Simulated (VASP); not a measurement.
Crystal: SiNi.

```
Ni Si
1.0
     2.94277    0.00000    0.00000
     0.00000    3.28033    0.00000
     0.00000    0.00000    4.67745
Ni Si
2 2
Cartesian
  1.4714 1.6402 1.6020
  0.0000 0.0000 3.0754
  1.4714 1.6402 3.9438
  0.0000 0.0000 0.7337
```

```yaml
Program: VASP 6.6.1
Task: relaxation of cell and atoms
Functional: LDA
Potentials_or_basis: VASP PAW LDA potentials, release 64 (Ni, Si)
Cutoff: 600 eV
k_mesh: 9 × 8 × 6
Occupations: fermi-dirac, width 0.05 eV
Spin: collinear spin, ferromagnetic start
Starting_moments: "[1.0, 1.0, 0.0, 0.0] μB"
```

At the start: pressure -4.6 GPa; volume 11.29 Å³/atom.

Q: How do energy, volume and symmetry change on relaxing?

A: Over 11 steps the energy falls by 4.5 meV/atom and the volume is 11.05 Å³/atom (-2.1 %); space group Pmmn (No. 59, to 0.1 Å) before and after; moment 0.00 μB per cell.

The path:
```
step  energy change (eV)  largest force (eV/Å)  pressure (GPa)  volume (Å³)
   1              0.0000                0.2395           -4.61        45.15
   2              0.0052                0.1281            6.09        43.06
   3             -0.0172                0.1013            0.16        44.16
   4             -0.0172                0.0983            0.21        44.14
   5             -0.0179                0.0071            0.13        44.18
   6             -0.0179                0.0036            0.09        44.19
   7             -0.0179                0.0011            0.36        44.19
   8             -0.0177                0.0158           -0.59        44.33
   9             -0.0179                0.0050           -0.08        44.22
  10             -0.0179                0.0048           -0.13        44.21
  11             -0.0179                0.0041           -0.01        44.20
```

Final structure:
```
CELL_PARAMETERS angstrom
2.92740 0.00000 0.00000
0.00000 3.26245 0.00000
0.00000 0.00000 4.62803
ATOMIC_POSITIONS crystal
Ni 0.50000 0.50000 0.34317
Ni 0.00000 0.00000 0.65683
Si 0.50000 0.50000 0.84092
Si 0.00000 0.00000 0.15908
```

Caveat: the moments typed at the start vanished in this run.

Timing: the LDA cell relaxation behind this (4 atoms in its input) needed 5.6 min on one MPI rank of Intel Xeon 6975P-C (Granite Rapids). The command was `mpirun -np 1 vasp_std > vasp.out`. The host was shared with other jobs.
